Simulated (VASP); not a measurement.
# ZnInGaO4 (R3m) in VASP: relaxation of cell and atoms with LDA

Aim: the relaxation of cell and atoms of ZnInGaO4 with LDA.

Everything below comes from runs of VASP 6.6.1. Logs are shortened: lines on timing, memory, paths and dates and some standing lists are left out, and cuts for length are marked.

**1. The cell of the first run**

Symmetry: R3m, No. 160, trigonal system. Conventional cell: a = 3.281 Å, b = 3.281 Å, c = 25.480 Å, α = 90.00°, β = 90.00°, γ = 120.00°. Zn (site symmetry 3m) has 5 O at 1.95 to 2.48 Å within 2.6 Å. In (site symmetry 3m) has 6 O at 2.16 to 2.17 Å within 2.9 Å. Ga (site symmetry 3m) has 5 O at 1.89 to 1.96 Å within 2.5 Å. O (site symmetry 3m) has 1 Zn at 1.95 Å and 3 In at 2.16 Å within 2.6 Å. O (site symmetry 3m) has 1 Ga at 1.93 Å and 3 In at 2.17 Å within 2.6 Å. Within 2.5 Å of O (site symmetry 3m) lie 3 Ga at 1.89 Å and 1 Zn at 2.48 Å. Within 2.6 Å of O (site symmetry 3m) lie 1 Ga at 1.96 Å and 3 Zn at 1.97 Å.

**2. Relaxation of cell and atoms, LDA**

INCAR

```
SYSTEM = ZnInGaO4
ALGO     = Normal         ! electronic algorithm
EDIFF    = 1E-7           ! SCF threshold, eV
EDIFFG   = -0.005         ! ionic threshold
ENCUT    = 800            ! plane-wave cutoff, eV
GGA_COMPAT= .False.      
IBRION   = 2              ! ionic algorithm
ISIF     = 3              ! what is computed and relaxed
ISMEAR   = 0              ! smearing method
KPAR     = 8            
LASPH    = .True.         ! aspherical terms in the spheres
LCHARG   = .False.        ! write CHGCAR
LREAL    = .False.        ! projectors in reciprocal space
LWAVE    = .False.        ! write WAVECAR
NELM     = 120            ! most SCF steps
NELMIN   = 4            
NSW      = 100            ! ionic steps
PREC     = Accurate       ! precision mode
SIGMA    = 0.02           ! smearing width, eV
```

KPOINTS

```
k-points
0
Gamma
  9 9 9
  0 0 0
```

POSCAR

```
ZnInGaO4
1.0
    1.6404791879      0.9471311007      8.4933665186
   -1.6404791879      0.9471311007      8.4933665186
    0.0000000000     -1.8942622014      8.4933665186
Zn In Ga O
1 1 1 4
Direct
    0.2185523426      0.2185523426      0.2185523426
    0.0027583442      0.0027583442      0.0027583442
    0.7871473236      0.7871473236      0.7871473236
    0.2949539052      0.2949539052      0.2949539052
    0.7113027445      0.7113027445      0.7113027445
    0.1213788106      0.1213788106      0.1213788106
    0.8639075294      0.8639075294      0.8639075294
```

Potentials or basis: VASP PAW LDA potentials, release 64 (Zn, In_d, Ga_d, O).

The run is started by

```sh
$ cat potpaw_LDA.64/Zn/POTCAR potpaw_LDA.64/In_d/POTCAR potpaw_LDA.64/Ga_d/POTCAR potpaw_LDA.64/O/POTCAR > POTCAR
$ mpirun -np 8 vasp_std > vasp.out
```

OUTCAR:

```text
SYSTEM = ZnInGaO4
   EDIFF = 1E-7
   EDIFFG = -0.005
   ENCUT = 800
   IBRION = 2
   ISIF = 3
   ISMEAR = 0
   LASPH = .True.
   LREAL = .False.
   NELM = 120
   NELMIN = 4
   NSW = 100
   PREC = Accurate

 ion  position               nearest neighbor table
   1  0.219  0.219  0.219-   4 1.95   7 1.97   7 1.97   7 1.97   6 2.48
   2  0.003  0.003  0.003-   4 2.16   4 2.16   4 2.16   5 2.17   5 2.17   5 2.17
   3  0.787  0.787  0.787-   6 1.89   6 1.89   6 1.89   5 1.93   7 1.96
   4  0.295  0.295  0.295-   1 1.95   2 2.16   2 2.16   2 2.16
   5  0.711  0.711  0.711-   3 1.93   2 2.17   2 2.17   2 2.17
   6  0.121  0.121  0.121-   3 1.89   3 1.89   3 1.89   1 2.48
   7  0.864  0.864  0.864-   3 1.96   1 1.97   1 1.97   1 1.97

  LATTYP: Found a trigonal (rhomboedric) cell.
 ALAT       =     8.7020402267
 COS(alpha) =     0.9289229699

  Lattice vectors:

 A1 = (   1.6404791879,   0.9471311007,   8.4933665186)
 A2 = (  -1.6404791879,   0.9471311007,   8.4933665186)
 A3 = (   0.0000000000,  -1.8942622014,   8.4933665186)

Analysis of symmetry for initial positions (statically):
=====================================================================
 Subroutine PRICEL returns:
 Original cell was already a primitive cell.

 Routine SETGRP: Setting up the symmetry group for a
 trigonal (rhombohedral) supercell.

 Subroutine GETGRP returns: Found  6 space group operations
 (whereof  6 operations were pure point group operations)
 out of a pool of 12 trial point group operations.

The static configuration has the point symmetry C_3v.

Analysis of symmetry for dynamics (positions and initial velocities):
=====================================================================
 Subroutine PRICEL returns:
 Original cell was already a primitive cell.

 Routine SETGRP: Setting up the symmetry group for a
 trigonal (rhombohedral) supercell.

 Subroutine GETGRP returns: Found  6 space group operations
 (whereof  6 operations were pure point group operations)
 out of a pool of 12 trial point group operations.

The dynamic configuration has the point symmetry C_3v.

 Subroutine INISYM returns: Found  6 space group operations
 (whereof  6 operations are pure point group operations),
 and found     1 'primitive' translations

----------------------------------------------------------------------------------------

                                     Primitive cell

  volume of cell :      79.1794

  direct lattice vectors                    reciprocal lattice vectors
     1.640479188  0.947131101  8.493366519     0.304788993  0.175970007  0.039246314
    -1.640479188  0.947131101  8.493366519    -0.304788993  0.175970007  0.039246314
     0.000000000 -1.894262201  8.493366519     0.000000000 -0.351940015  0.039246314

  length of vectors
     8.702040227  8.702040227  8.702040227     0.354121514  0.354121514  0.354121514

  position of ions in fractional coordinates (direct lattice)
     0.218552343  0.218552343  0.218552343
     0.002758344  0.002758344  0.002758344
     0.787147324  0.787147324  0.787147324
     0.294953905  0.294953905  0.294953905
     0.711302745  0.711302745  0.711302745
     0.121378811  0.121378811  0.121378811
     0.863907529  0.863907529  0.863907529

  ion indices of the primitive-cell ions
   primitive index   ion index
                 1           1
                 2           2
                 3           3
                 4           4
                 5           5
                 6           6
                 7           7

----------------------------------------------------------------------------------------

 KPOINTS: k-points

Automatic generation of k-mesh.
 Grid dimensions read from file:
 generate k-points for:    9    9    9

 Generating k-lattice:

  Cartesian coordinates                     Fractional coordinates (reciprocal lattice)
     0.033865444  0.019552223  0.004360702     0.111111111  0.000000000 -0.000000000
    -0.033865444  0.019552223  0.004360702     0.000000000  0.111111111 -0.000000000
     0.000000000 -0.039104446  0.004360702    -0.000000000 -0.000000000  0.111111111

  Length of vectors
     0.039346835  0.039346835  0.039346835

  Shift w.r.t. Gamma in fractional coordinates (k-lattice)
     0.000000000  0.000000000  0.000000000

 Subroutine IBZKPT returns following result:
 ===========================================

 Found     85 irreducible k-points:

 Following reciprocal coordinates:
            Coordinates               Weight
  0.000000  0.000000  0.000000      1.000000
  0.111111  0.000000  0.000000      6.000000
  0.222222  0.000000  0.000000      6.000000
  0.333333  0.000000  0.000000      6.000000
  0.444444  0.000000  0.000000      6.000000
  0.111111  0.111111  0.000000      6.000000
[... 16 lines left out ...]
 -0.333333  0.333333  0.000000      6.000000
  0.444444  0.444444  0.000000      6.000000
 [... further k-points ...]
   k-points           NKPTS =     85   k-points in BZ     NKDIM =     85   number of bands    NBANDS=     37
   number of dos      NEDOS =    301   number of ions     NIONS =      7
   total plane-waves  NPLWV = 512000
   dimension x,y,z NGX =    80 NGY =   80 NGZ =   80
   dimension x,y,z NGXF=   160 NGYF=  160 NGZF=  160
   ions per type =               1   1   1   4
   NGX,Y,Z   is equivalent  to a cutoff of  15.28, 15.28, 15.28 a.u.
   NGXF,Y,Z  is equivalent  to a cutoff of  30.57, 30.57, 30.57 a.u.
 SYSTEM =  ZnInGaO4
   PREC   = accura    normal or accurate (medium, high low for compatibility)
   ISTART =      0    job   : 0-new  1-cont  2-samecut
   ICHARG =      2    charge: 1-file 2-atom 10-const
   ISPIN  =      1    spin polarized calculation?
   LNONCOLLINEAR =      F non collinear calculations
   LSORBIT =      F    spin-orbit coupling
   LASPH  =      T    aspherical Exc in radial PAW
   ENCUT  =  800.0 eV  58.80 Ry    7.67 a.u.  20.07 20.07 20.07*2*pi/ulx,y,z
   NELM   =    120;   NELMIN=  4; NELMDL= -5     # of ELM steps
   EDIFF  = 0.1E-06   stopping-criterion for ELM
   LREAL  =      F    real-space projection
   EDIFFG = -.5E-02   stopping-criterion for IOM
   NSW    =    100    number of steps for IOM
   IBRION =      2    ionic relax: 0-MD 1-quasi-New 2-CG
   NFREE  =      1    steps in history (QN), initial steepest desc. (CG)
   ISIF   =      3    stress and relaxation
   ISYM   =      2    0-nonsym 1-usesym 2-fastsym
   POTIM  = 0.5000    time-step for ionic-motion
   TEBEG  =    0.0;   TEEND  =   0.0 temperature during run
   PSTRESS=    0.0 pullay stress
   NELECT =      62.0000    total number of electrons
   NUPDOWN=      -1.0000    fix difference up-down
   EMIN   =  10.00;   EMAX   =-10.00  energy-range for DOS
   EFERMI =   0.00;   METHOD = LEGACY
   ISMEAR =     0;   SIGMA  =   0.02  broadening in eV -4-tet -1-fermi 0-gaus
   EFERMI_NEDOS =   21; number of points for ismear=-14 and -15
   IALGO  =     38    algorithm
   IMIX   =      4    mixing-type and parameters
     AMIX     =   0.40;   BMIX     =  1.00
     AMIX_MAG =   1.60;   BMIX_MAG =  1.00
  volume/ion in A,a.u.               =      11.31        76.33
  Fermi-wavevector in a.u.,A,eV,Ry     =   1.508926  2.851458 30.978549  2.276859
  Thomas-Fermi vector in A             =   2.619316
   LORBIT       =      0    0 simple, 1 ext, 2 COOP (PROOUT), +10 PAW based schemes
   GGA     = CA    functional components
   LHFCALC =     F    Hartree Fock is set to
   AEXX    =    0.0000 exact exchange contribution
   IVDW    =     0    specifies the selected vdW correction
   LEPSILON=     F    determine dielectric tensor
   LRPA    =     F    only Hartree local field effects (RPA)
 conjugate gradient relaxation of ions
 non-spin polarized calculation
 Gauss-broadening in eV      SIGMA  =   0.02
  energy-cutoff  :      800.00
  volume of cell :       79.18
 maximum number of plane-waves:      4098
   NGX = 41   NGY = 41   NGZ = 41

--------------------------------------- Ionic step        1  -------------------------------------------

 number of electron      62.0000001 magnetization

 Free energy of the ion-electron system (eV)
  ---------------------------------------------------
  ext. energy  EPLUGINS =         0.00000000
  ---------------------------------------------------
  free energy    TOTEN  =       -43.68492459 eV

  energy without entropy =      -43.68492459  energy(sigma->0) =      -43.68492459

------------------------ aborting loop because EDIFF is reached ----------------------------------------

  FORCE on cell =-STRESS in cart. coord.  units (eV):
  Direction    XX          YY          ZZ          XY          YZ          ZX
  --------------------------------------------------------------------------------------
  -------------------------------------------------------------------------------------
  Total        0.4504481      0.4504481      0.4867354      0.0000000      0.0000000      0.0000000
  in kB        9.1147215      9.1147215      9.8489868      0.0000000      0.0000000      0.0000000
  external PRESSURE =       9.3594766 kB  Pullay stress =       0.0000000 kB
[... 104 lines left out ...]
  FREE ENERGIE OF THE ION-ELECTRON SYSTEM (eV)
  ---------------------------------------------------
  free  energy   TOTEN  =       -43.6861385811 eV

  energy  without entropy=      -43.6861385811  energy(sigma->0) =      -43.68613858

[... ionic steps 4 to 8 ...]

--------------------------------------- Ionic step        9  -------------------------------------------

 number of electron      62.0000000 magnetization

------------------------ aborting loop because EDIFF is reached ----------------------------------------

  FORCE on cell =-STRESS in cart. coord.  units (eV):
  Direction    XX          YY          ZZ          XY          YZ          ZX
  --------------------------------------------------------------------------------------
  -------------------------------------------------------------------------------------
  Total       -0.0015901     -0.0015901     -0.0011359      0.0000000      0.0000000      0.0000000
  in kB       -0.0320203     -0.0320203     -0.0228745      0.0000000      0.0000000      0.0000000
  external PRESSURE =      -0.0289717 kB  Pullay stress =       0.0000000 kB
[... 67 lines left out ...]
  energy  without entropy=      -43.6862670509  energy(sigma->0) =      -43.68626705

--------------------------------------- Ionic step       11  -------------------------------------------

 number of electron      61.9999999 magnetization

 Free energy of the ion-electron system (eV)
  ---------------------------------------------------
  ext. energy  EPLUGINS =         0.00000000
  ---------------------------------------------------
  free energy    TOTEN  =       -43.68627083 eV

  energy without entropy =      -43.68627083  energy(sigma->0) =      -43.68627083

 E-fermi :   4.1909     XC(G=0): -11.9271

 val. band max:        4.0314418471   @ k =   0.0000   0.0000   0.0000
 cond. band min:       5.3337485209   @ k =   0.0000   0.0000   0.0000
 fundamental gap:      1.3023066738
 Fermi energy:         4.1909078254

 k-point     1 :       0.0000    0.0000    0.0000
  band No.  band energies     occupation
      1     -14.7632      2.00000
      2     -13.7771      2.00000
      3     -13.1083      2.00000
      4     -12.6089      2.00000
      5      -9.4888      2.00000
      6      -9.4888      2.00000
[... 949 lines left out ...]
     36      12.7532      0.00000
     37      13.0776      0.00000

 [... further k-points ...]
[... 5 lines left out ...]
  --------------------------------------------------------------------------------------
  -------------------------------------------------------------------------------------
  Total       -0.0073351     -0.0073351     -0.0129346      0.0000000      0.0000000      0.0000000
  in kB       -0.1476930     -0.1476930     -0.2604373      0.0000000      0.0000000      0.0000000
  external PRESSURE =      -0.1852744 kB  Pullay stress =       0.0000000 kB
[... 22 lines left out ...]
  FREE ENERGIE OF THE ION-ELECTRON SYSTEM (eV)
  ---------------------------------------------------
  free  energy   TOTEN  =       -43.6862708258 eV

  energy  without entropy=      -43.6862708258  energy(sigma->0) =      -43.68627083

 reached required accuracy - stopping structural energy minimisation
```

Run time: 24 min. Hardware: 8 MPI ranks of AMD EPYC 9R45 (Zen 5), shared host; peak memory 1.2 GiB.

Results:

* Free energy: -43.6863 eV
* Relaxed volume: 11.37 Å³/atom
* Relaxed cell: a = 8.722 Å, b = 8.722 Å, c = 8.722 Å, α = 21.71°, β = 21.71°, γ = 21.71°
* Space group after relaxing (to 0.1 Å): R3m (No. 160)
* Energy gained by relaxing: 0.2 meV/atom
* Ionic steps: 11
* Pressure after relaxing: 0.0 GPa
* Band gap on the k mesh: 1.30 eV

Forces on the atoms (eV/Å):
```
Zn   0.000  0.000  0.000
In   0.000  0.000  0.001
Ga   0.000  0.000  0.000
O    0.000  0.000  0.000
O    0.000  0.000  0.001
O    0.000  0.000  0.000
O    0.000  0.000 -0.002
```

Step by step:
| step | energy change (eV) | largest force (eV/Å) | pressure (GPa) | volume (Å³) |
| --- | --- | --- | --- | --- |
| 1 | 0.0000 | 0.0404 | 0.94 | 79.18 |
| 2 | -0.0002 | 0.0324 | -0.92 | 79.94 |
| 3 | -0.0012 | 0.0287 | -0.05 | 79.58 |
| 4 | -0.0012 | 0.0290 | -0.01 | 79.57 |
| 5 | -0.0013 | 0.0216 | 0.00 | 79.56 |
| 6 | -0.0013 | 0.0185 | 0.01 | 79.56 |
| 7 | -0.0013 | 0.0122 | 0.00 | 79.57 |
| 8 | -0.0013 | 0.0118 | -0.01 | 79.57 |
| 9 | -0.0013 | 0.0067 | 0.00 | 79.56 |
| 10 | -0.0013 | 0.0067 | 0.01 | 79.56 |
| 11 | -0.0013 | 0.0023 | -0.02 | 79.57 |

Final structure:
```
Zn In Ga O
1.0
     1.64265    0.94838    8.51296
    -1.64265    0.94838    8.51296
     0.00000   -1.89677    8.51296
Zn In Ga O
1 1 1 4
Cartesian
  0.0000 0.0000 5.5872
  0.0000 0.0000 0.0722
  0.0000 0.0000 20.1027
  0.0000 0.0000 7.5336
  0.0000 0.0000 18.1632
  0.0000 0.0000 3.0952
  0.0000 0.0000 22.0626
```

Caveat: spin-orbit coupling is left out, which moves the levels of the heavy elements. A k mesh can miss the band edges.
